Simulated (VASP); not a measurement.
# TiRu2 (P4/mmm) in VASP: relaxation of cell and atoms with PBE

Aim: the relaxation of cell and atoms of TiRu2 with PBE.

All numbers are computed with VASP 6.6.1; they aren't measurements. Logs are shortened: lines on timing, memory, paths and dates and some standing lists are left out, and cuts for length are marked.

## (1) The cell of the first run

Symmetry: P4/mmm, No. 123, tetragonal system. Conventional cell: a = 3.852 Å, b = 3.852 Å, c = 2.537 Å, α = 90.00°, β = 90.00°, γ = 90.00°. Within 3.0 Å of Ti (site symmetry 4/mmm) lie 8 Ru at 2.31 Å and 2 Ti at 2.54 Å. Ru (site symmetry mmm) has 4 Ti at 2.31 Å and 6 Ru at 2.54 to 2.72 Å within 3.0 Å.

The cell was generated, and may not be a known phase.

## (2) Relaxation of cell and atoms, PBE

Input file INCAR:

```
  PREC = Accurate
  ENCUT = 500
  EDIFF = 1E-7
  ISMEAR = 0
  SIGMA = 0.1
  LREAL = False
  LASPH = True
  NELM = 120
  ALGO = Normal
  ISIF = 3
  LWAVE = False
  LCHARG = False
  GGA = PE
  IBRION = 2
  NSW = 90
  EDIFFG = -0.04
  GGA_COMPAT = False
  NELMIN = 4
```

Input file KPOINTS:

```
Automatic mesh
0
Gamma
  4 4 6
```

Input file POSCAR:

```
TiRu2
1.0
    3.8518129000      0.0000000000      0.0000000000
    0.0000000000      3.8518129000      0.0000000000
    0.0000000000      0.0000000000      2.5374059400
Ti Ru
1 2
Direct
    0.0000000000      0.0000000000      0.0000000000
    0.0000000000      0.5000000000      0.5000000000
    0.5000000000      0.0000000000      0.5000000000
```

Potentials or basis: VASP PAW PBE potentials, release 64 (Ti_sv, Ru_pv).

The run is started by

```
$ cat potpaw_PBE.64/Ti_sv/POTCAR potpaw_PBE.64/Ru_pv/POTCAR > POTCAR
$ mpirun -np 1 vasp_std > vasp.out
```

OUTCAR:

```text
PREC = Accurate
   ENCUT = 500
   EDIFF = 1E-7
   ISMEAR = 0
   LREAL = False
   LASPH = True
   NELM = 120
   ISIF = 3
   GGA = PE
   IBRION = 2
   NSW = 90
   EDIFFG = -0.04
   NELMIN = 4

 ion  position               nearest neighbor table
   1  0.000  0.000  0.000-   2 2.31   3 2.31   2 2.31   3 2.31   2 2.31   2 2.31   3 2.31   3 2.31

   2  0.000  0.500  0.500-   1 2.31   1 2.31   1 2.31   1 2.31   3 2.72   3 2.72   3 2.72   3 2.72

   3  0.500  0.000  0.500-   1 2.31   1 2.31   1 2.31   1 2.31   2 2.72   2 2.72   2 2.72   2 2.72

  LATTYP: Found a simple tetragonal cell.
 ALAT       =     3.8518129000
 C/A-ratio  =     0.6587562807

  Lattice vectors:

 A1 = (   3.8518129000,   0.0000000000,   0.0000000000)
 A2 = (   0.0000000000,   3.8518129000,   0.0000000000)
 A3 = (   0.0000000000,   0.0000000000,   2.5374059400)

Analysis of symmetry for initial positions (statically):
=====================================================================
 Subroutine PRICEL returns:
 Original cell was already a primitive cell.

 Routine SETGRP: Setting up the symmetry group for a
 simple tetragonal supercell.

 Subroutine GETGRP returns: Found 16 space group operations
 (whereof 16 operations were pure point group operations)
 out of a pool of 16 trial point group operations.

The static configuration has the point symmetry D_4h.

Analysis of symmetry for dynamics (positions and initial velocities):
=====================================================================
 Subroutine PRICEL returns:
 Original cell was already a primitive cell.

 Routine SETGRP: Setting up the symmetry group for a
 simple tetragonal supercell.

 Subroutine GETGRP returns: Found 16 space group operations
 (whereof 16 operations were pure point group operations)
 out of a pool of 16 trial point group operations.

The dynamic configuration has the point symmetry D_4h.

 Subroutine INISYM returns: Found 16 space group operations
 (whereof 16 operations are pure point group operations),
 and found     1 'primitive' translations

----------------------------------------------------------------------------------------

                                     Primitive cell

  volume of cell :      37.6461

  direct lattice vectors                    reciprocal lattice vectors
     3.851812900  0.000000000  0.000000000     0.259618010  0.000000000  0.000000000
     0.000000000  3.851812900  0.000000000     0.000000000  0.259618010  0.000000000
     0.000000000  0.000000000  2.537405940     0.000000000  0.000000000  0.394103279

  length of vectors
     3.851812900  3.851812900  2.537405940     0.259618010  0.259618010  0.394103279

  position of ions in fractional coordinates (direct lattice)
     0.000000000  0.000000000  0.000000000
     0.000000000  0.500000000  0.500000000
     0.500000000  0.000000000  0.500000000

  ion indices of the primitive-cell ions
   primitive index   ion index
                 1           1
                 2           2
                 3           3

----------------------------------------------------------------------------------------

 KPOINTS: Automatic mesh

Automatic generation of k-mesh.
 Grid dimensions read from file:
 generate k-points for:    4    4    6

 Generating k-lattice:

  Cartesian coordinates                     Fractional coordinates (reciprocal lattice)
     0.064904503  0.000000000  0.000000000     0.250000000  0.000000000  0.000000000
     0.000000000  0.064904503  0.000000000     0.000000000  0.250000000  0.000000000
     0.000000000  0.000000000  0.065683880     0.000000000  0.000000000  0.166666667

  Length of vectors
     0.064904503  0.064904503  0.065683880

  Shift w.r.t. Gamma in fractional coordinates (k-lattice)
     0.000000000  0.000000000  0.000000000

 Subroutine IBZKPT returns following result:
 ===========================================

 Found     24 irreducible k-points:

 Following reciprocal coordinates:
            Coordinates               Weight
  0.000000  0.000000  0.000000      1.000000
  0.250000  0.000000  0.000000      4.000000
  0.500000  0.000000  0.000000      2.000000
  0.250000  0.250000  0.000000      4.000000
  0.500000  0.250000  0.000000      4.000000
  0.500000  0.500000  0.000000      1.000000
[... 16 lines left out ...]
  0.500000  0.250000  0.500000      4.000000
  0.500000  0.500000  0.500000      1.000000
   k-points           NKPTS =     24   k-points in BZ     NKDIM =     24   number of bands    NBANDS=     24
   number of dos      NEDOS =    301   number of ions     NIONS =      3
   total plane-waves  NPLWV =  15680
   dimension x,y,z NGX =    28 NGY =   28 NGZ =   20
   dimension x,y,z NGXF=    56 NGYF=   56 NGZF=   40
   ions per type =               1   2
   NGX,Y,Z   is equivalent  to a cutoff of  12.08, 12.08, 13.10 a.u.
   NGXF,Y,Z  is equivalent  to a cutoff of  24.17, 24.17, 26.21 a.u.
 SYSTEM =  unknown system
   PREC   = accura    normal or accurate (medium, high low for compatibility)
   ISTART =      0    job   : 0-new  1-cont  2-samecut
   ICHARG =      2    charge: 1-file 2-atom 10-const
   ISPIN  =      1    spin polarized calculation?
   LNONCOLLINEAR =      F non collinear calculations
   LSORBIT =      F    spin-orbit coupling
   LASPH  =      T    aspherical Exc in radial PAW
   ENCUT  =  500.0 eV  36.75 Ry    6.06 a.u.   7.02  7.02  4.63*2*pi/ulx,y,z
   NELM   =    120;   NELMIN=  4; NELMDL= -5     # of ELM steps
   EDIFF  = 0.1E-06   stopping-criterion for ELM
   LREAL  =      F    real-space projection
   EDIFFG = -.4E-01   stopping-criterion for IOM
   NSW    =     90    number of steps for IOM
   IBRION =      2    ionic relax: 0-MD 1-quasi-New 2-CG
   NFREE  =      1    steps in history (QN), initial steepest desc. (CG)
   ISIF   =      3    stress and relaxation
   ISYM   =      2    0-nonsym 1-usesym 2-fastsym
   POTIM  = 0.5000    time-step for ionic-motion
   TEBEG  =    0.0;   TEEND  =   0.0 temperature during run
   PSTRESS=    0.0 pullay stress
   NELECT =      40.0000    total number of electrons
   NUPDOWN=      -1.0000    fix difference up-down
   EMIN   =  10.00;   EMAX   =-10.00  energy-range for DOS
   EFERMI =   0.00;   METHOD = LEGACY
   ISMEAR =     0;   SIGMA  =   0.10  broadening in eV -4-tet -1-fermi 0-gaus
   EFERMI_NEDOS =   21; number of points for ismear=-14 and -15
   IALGO  =     38    algorithm
   IMIX   =      4    mixing-type and parameters
     AMIX     =   0.40;   BMIX     =  1.00
     AMIX_MAG =   1.60;   BMIX_MAG =  1.00
  volume/ion in A,a.u.               =      12.55        84.68
  Fermi-wavevector in a.u.,A,eV,Ry     =   1.670532  3.156847 37.969454  2.790676
  Thomas-Fermi vector in A             =   2.756013
   LORBIT       =      0    0 simple, 1 ext, 2 COOP (PROOUT), +10 PAW based schemes
   GGA     = PE    functional components
   LHFCALC =     F    Hartree Fock is set to
   AEXX    =    0.0000 exact exchange contribution
   IVDW    =     0    specifies the selected vdW correction
   LEPSILON=     F    determine dielectric tensor
   LRPA    =     F    only Hartree local field effects (RPA)
 conjugate gradient relaxation of ions
 non-spin polarized calculation
 Gauss-broadening in eV      SIGMA  =   0.10
  energy-cutoff  :      500.00
  volume of cell :       37.65
 maximum number of plane-waves:       976
   NGX = 15   NGY = 15   NGZ =  9

--------------------------------------- Ionic step        1  -------------------------------------------

 number of electron      40.0000008 magnetization

 Free energy of the ion-electron system (eV)
  ---------------------------------------------------
  ext. energy  EPLUGINS =         0.00000000
  ---------------------------------------------------
  free energy    TOTEN  =       -21.99219182 eV

  energy without entropy =      -21.97280073  energy(sigma->0) =      -21.98249628

 E-fermi :  13.1744     XC(G=0): -13.8678

 val. band max:       13.1556166194   @ k =   0.5000   0.0000   0.0000
 cond. band min:      13.1794899081   @ k =   0.2500   0.0000   0.5000
 fundamental gap:      0.0238732887
 Fermi energy:        13.1743725569

 k-point     1 :       0.0000    0.0000    0.0000
  band No.  band energies     occupation
      1     -43.2008      2.00000
      2     -29.9567      2.00000
      3     -29.9567      2.00000
      4     -29.1605      2.00000
      5     -29.1605      2.00000
      6     -29.1298      2.00000
[... 671 lines left out ...]
  energy  without entropy=      -21.9728007318  energy(sigma->0) =      -21.98249628

--------------------------------------- Ionic step        2  -------------------------------------------

 number of electron      40.0000030 magnetization

 E-fermi :   2.9255     XC(G=0):  -9.3196

 val. band max:        2.9184087066   @ k =   0.5000   0.2500   0.5000
 cond. band min:       2.9293511013   @ k =   0.5000   0.0000   0.5000
 fundamental gap:      0.0109423946
 Fermi energy:         2.9254944055

 k-point     1 :       0.0000    0.0000    0.0000
  band No.  band energies     occupation
      1     -54.7655      2.00000
      2     -38.8206      2.00000
      3     -38.8206      2.00000
      4     -38.7817      2.00000
      5     -38.7817      2.00000
      6     -38.7709      2.00000
[... 704 lines left out ...]
  FREE ENERGIE OF THE ION-ELECTRON SYSTEM (eV)
  ---------------------------------------------------
  free  energy   TOTEN  =       -24.7488601609 eV

  energy  without entropy=      -24.7254046581  energy(sigma->0) =      -24.73713241

[... ionic steps 4 to 9 ...]

--------------------------------------- Ionic step       10  -------------------------------------------

 number of electron      40.0000022 magnetization

------------------------ aborting loop because EDIFF is reached ----------------------------------------

  FORCE on cell =-STRESS in cart. coord.  units (eV):
  Direction    XX          YY          ZZ          XY          YZ          ZX
  --------------------------------------------------------------------------------------
  -------------------------------------------------------------------------------------
  Total        0.1274050      0.1274050      0.1448249      0.0000000     -0.0000000      0.0000000
  in kB        4.1304501      4.1304501      4.6951996      0.0000000     -0.0000000      0.0000000
  external PRESSURE =       4.3186999 kB  Pullay stress =       0.0000000 kB
[... 59 lines left out ...]
  energy  without entropy=      -24.8797530016  energy(sigma->0) =      -24.88902174

--------------------------------------- Ionic step       12  -------------------------------------------

 number of electron      40.0000021 magnetization

 Free energy of the ion-electron system (eV)
  ---------------------------------------------------
  ext. energy  EPLUGINS =         0.00000000
  ---------------------------------------------------
  free energy    TOTEN  =       -24.89865168 eV

  energy without entropy =      -24.88045221  energy(sigma->0) =      -24.88955195

 E-fermi :   8.9545     XC(G=0): -12.3069

 val. band max:        8.9515992164   @ k =   0.0000   0.0000   0.0000
 cond. band min:       8.9862211696   @ k =   0.5000   0.5000   0.3333
 fundamental gap:      0.0346219532
 Fermi energy:         8.9545399355

 k-point     1 :       0.0000    0.0000    0.0000
  band No.  band energies     occupation
      1     -47.6116      2.00000
      2     -33.4248      2.00000
      3     -33.4248      2.00000
      4     -33.1824      2.00000
      5     -33.1159      2.00000
      6     -33.0588      2.00000
[... 667 lines left out ...]
  FREE ENERGIE OF THE ION-ELECTRON SYSTEM (eV)
  ---------------------------------------------------
  free  energy   TOTEN  =       -24.8986516827 eV

  energy  without entropy=      -24.8804522113  energy(sigma->0) =      -24.88955195

 reached required accuracy - stopping structural energy minimisation
```

Wall time 8 min (1 thread of Intel Xeon (Emerald Rapids), shared host); peak memory 0.16 GiB.

What came out:

* Free energy: -24.8987 eV
* Relaxed volume: 16.51 Å³/atom
* Relaxed cell: a = 4.061 Å, b = 4.061 Å, c = 3.004 Å, α = 90.00°, β = 90.00°, γ = 90.00°
* Space group after relaxing (to 0.1 Å): P4/mmm (No. 123)
* Pressure after relaxing: 0.0 GPa
* Band gap on the k mesh: zero (bands 20 and 21 overlap by 1.91 eV)

Final structure:
```cif
data_structure
_symmetry_space_group_name_H-M 'P 1'
_symmetry_Int_Tables_number 1
_cell_length_a 4.0607
_cell_length_b 4.0607
_cell_length_c 3.0044
_cell_angle_alpha 90.000
_cell_angle_beta 90.000
_cell_angle_gamma 90.000
_cell_volume 49.54
loop_
_atom_site_label
_atom_site_type_symbol
_atom_site_fract_x
_atom_site_fract_y
_atom_site_fract_z
_atom_site_occupancy
Ti1 Ti 0.00000 0.00000 0.00000 1
Ru1 Ru 0.00000 0.50000 0.50000 1
Ru2 Ru 0.50000 0.00000 0.50000 1
```

Levels at points of the mesh, in eV from the Fermi level:
```tsv
k point	band 17	band 18	band 19	band 20	band 21	band 22	band 23	band 24
(0.00, 0.00, 0.00)	-2.63	0.00	0.28	0.28	1.77	2.81	2.92	3.23
(0.50, 0.00, 0.00)	-1.84	-1.15	-0.78	-0.54	-0.49	-0.05	1.84	2.08
(0.50, 0.50, 0.00)	-1.45	-0.96	-0.85	-0.85	0.06	0.78	1.30	1.51
(0.00, 0.00, 0.50)	-0.73	-0.73	-0.07	-0.07	0.36	0.57	1.37	1.49
(0.50, 0.00, 0.50)	-2.03	-1.40	-1.23	-0.09	-0.06	1.86	1.97	2.64
(0.50, 0.50, 0.50)	-1.21	-0.19	1.40	1.40	2.42	3.11	3.15	3.15
```

Caveat: the k points lie up to 0.39 Å⁻¹ apart in the final cell, too coarse for converged energies and pressures of a metal; the volume moved by over 15 % at a fixed basis, so the end points are rough.

The gap in the log of VASP goes by the Fermi energy; the results here count the filled bands.